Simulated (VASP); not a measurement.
The system is K.

```
K
1.0
    -2.61250    2.61250    2.61250
     2.61250   -2.61250    2.61250
     2.61250    2.61250   -2.61250
K
1
Direct
  0.00000 0.00000 0.00000
```

| Quantity | Value |
| --- | --- |
| Program | VASP 6.6.1 |
| Task | relaxation of cell and atoms |
| Functional | r2SCAN |
| Potentials or basis | VASP PAW PBE potentials, release 64 (K_sv) |
| Cutoff | 550 eV |
| k mesh | 6 × 6 × 6 |
| Occupations | methfessel-paxton, width 0.1 eV |
| Spin | no spin polarisation |

At the start: pressure 0.3 GPa; volume 71.32 Å³/atom.

Q: Where does the relaxation end?

A: Over 3 steps the energy falls by 4.5 meV/atom and the volume is 76.77 Å³/atom (+7.6 %); space group Im-3m (No. 229, to 0.1 Å) before and after.

The path:
```tsv
step	energy change (eV)	largest force (eV/Å)	pressure (GPa)	volume (Å³)
1	0.0000	0.0000	0.29	71.32
2	-0.0021	0.0000	0.22	72.66
3	-0.0045	0.0000	0.00	76.77
```

Final structure:
```xyz
1
Lattice="-2.6774 2.6774 2.6774 2.6774 -2.6774 2.6774 2.6774 2.6774 -2.6774" Properties=species:S:1:pos:R:3 pbc="T T T"
K     0.0000    0.0000    0.0000
```

Caveat: the PAW data sets were made with another functional, which shifts forces and pressure a little.

Cost: the r2SCAN cell relaxation behind this took 3.6 min of wall time on one MPI rank of Intel Xeon 8481C. The command was `mpirun -np 1 vasp_std > vasp.out`. The host was shared with other jobs.
